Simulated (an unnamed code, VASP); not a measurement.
## One calculation of Ni, two programs

```
CELL_PARAMETERS angstrom
-1.23281 1.23281 1.74320
1.23281 -1.23281 1.74320
1.23281 1.23281 -1.74320
ATOMIC_POSITIONS crystal
Ni 0.00000 0.00000 0.00000
```

Alike in both runs: task single point; functional PBEsol; k mesh 26 × 26 × 26; occupations gaussian, width 0.15 eV; collinear spin.

|  | VASP | unnamed code |
| --- | --- | --- |
| version | VASP 6.6.1 | unnamed code |
| potentials or method | VASP PAW PBE potentials, release 64 (Ni) | scalar-relativistic, plane waves, PAW |
| plane-wave cutoff (eV) | 520 | 420 |
| valence electrons in the cell | 10 | 18 |

```tsv
	VASP	unnamed code	unnamed code less VASP
gap on the k mesh at the Fermi level (eV)	none	none	-
pressure (GPa)	-4.5	-4.4	+0.08
net moment per atom (μB)	0.61	0.63	+0.015
size of the moment on the site where the two differ most (μB)	0.62	0.66	+0.042
```

VASP's potentials were made for PBE, not for PBEsol. Site moments also hang on the region over which each program counts them. A gap of «none» marks a metal or a gap that the smearing closes. The functional is the same, so the differences come from potentials, cutoffs and numerics. VASP's potentials hold 10 valence electrons a cell and the unnamed code's 18, so a difference there can come from the potentials and not from the codes.

Run times:

|  | VASP | unnamed code |
| --- | --- | --- |
| wall time | not given | 38 s |
| run on | 1 core | 1 thread |
| processor | virtual AMD Turin | Intel Xeon at 2.7 GHz |
| launch command | `mpirun -np 1 vasp_std > vasp.out` | `dft run input.yaml --threads 1 --pin off --max-ram 2560MiB --backend cpu --events-out ev --progress --plain --runs-dir out` |

Each time is that of a single run on a shared host, so it is rough. A run may also have computed things that aren't shown. The unnamed code was a development build. These times show the scale of the cost.
